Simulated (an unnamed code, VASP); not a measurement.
# One calculation of Mg5O, two programs

```
Mg O
1.0
     5.65468    0.00000    0.00000
    -2.82734    4.89710    0.00000
     0.00000    0.00000    6.73559
Mg O
5 1
Direct
  0.00000 0.00000 0.71272
  0.00000 0.00000 0.28728
  0.50000 0.00000 0.00000
  0.00000 0.50000 0.00000
  0.50000 0.50000 0.00000
  0.00000 0.00000 0.00000
```

Alike in both runs: task relaxation of cell and atoms; functional PBE; k mesh 12 × 12 × 6; occupations gaussian, width 0.1 eV; no spin polarisation.

```csv
,VASP,unnamed code
version,VASP 6.6.1,unnamed code
potentials or method,"VASP PAW PBE potentials, release 64 (Mg, O)","scalar-relativistic, plane waves, PAW"
plane-wave cutoff (eV),600,420
valence electrons in the cell,16,56
```

```csv
,VASP,unnamed code,unnamed code less VASP
"gap on the k mesh at the Fermi level, each at its own relaxed structure (eV)",none,none,-
relaxed volume (Å³/atom),31.07,31.22,+0.151
relaxed length of the cell vector where the two differ most in proportion (Å),5.655,5.667,+0.0117
```

A gap of «none» marks a metal or a gap that the smearing closes. VASP's potentials hold 16 valence electrons a cell and the unnamed code's 56, so a difference there can come from the potentials and not from the codes.

How long it took:

- unnamed code: 82 s of wall time on 1 thread of an Intel Xeon Platinum 8259CL (Skylake/Cascade Lake), started by `dft run input.yaml --threads 1 --pin off --max-ram 2560MiB --backend cpu --events-out ev --progress --plain --runs-dir out`.

Each time is that of a single run on a shared host, so it is rough. The unnamed code's time covers its whole relaxation, of 4 steps. The unnamed code was a development build. These times show the scale of the cost.
